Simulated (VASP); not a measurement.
Here is a VASP 6.6.1 calculation.

Contents of INCAR:

```
PREC = Accurate ; ENCUT = 400
EDIFF = 1E-6 ; ISMEAR = 0
SIGMA = 0.1 ; LREAL = F
LASPH = T ; NELM = 120
ALGO = Normal ; ISIF = 2
LWAVE = F ; LCHARG = T
LDIPOL = T ; IDIPOL = 3
DIPOL = 0.5 0.5 0.500 ; GGA = PE
IVDW = 12 ; LELF = T
LVHAR = T ; LVACPOTAV = T
NBANDS = 20 ; GGA_COMPAT = F
NELMDL = -8
```

Contents of KPOINTS:

```
regular mesh
0
Gamma
  15 15 1
```

POSCAR

```
MoSe2
1.0
    3.0720000000      0.0000000000      0.0000000000
   -1.5360000000      2.6604300404      0.0000000000
    0.0000000000      0.0000000000     32.0000000000
Mo Se
1 2
Direct
    0.0000000000      0.0000000000      0.5000000000
    0.3333333333      0.6666666667      0.5565937500
    0.6666666667      0.3333333333      0.4434062500
```

Potentials or basis: VASP PAW PBE potentials, release 64 (Mo_sv, Se).

Launch:

```console
$ cat potpaw_PBE.64/Mo_sv/POTCAR potpaw_PBE.64/Se/POTCAR > POTCAR
$ mpirun -np 1 vasp_std > vasp.out
```

Question: Estimate the dispersion energy per atom.

Answer: -0.386 eV.

Question: What does it give for the largest force?

Answer: 0.058 eV/Å.

Question: What does it give for the band gap on the k mesh?

Answer: Zero (bands 13 and 14 overlap by 0.24 eV).

Forces in eV/Å, atoms in the order of the input:
```
Mo   0.000  0.000  0.000
Se   0.000  0.000 -0.058
Se   0.000  0.000  0.058
```

Cost: the PBE+D3(BJ) single point behind this (3 atoms in its input) took 4.6 min on one MPI rank of AMD EPYC 7R13. The host was shared with other jobs, which can slow a run.
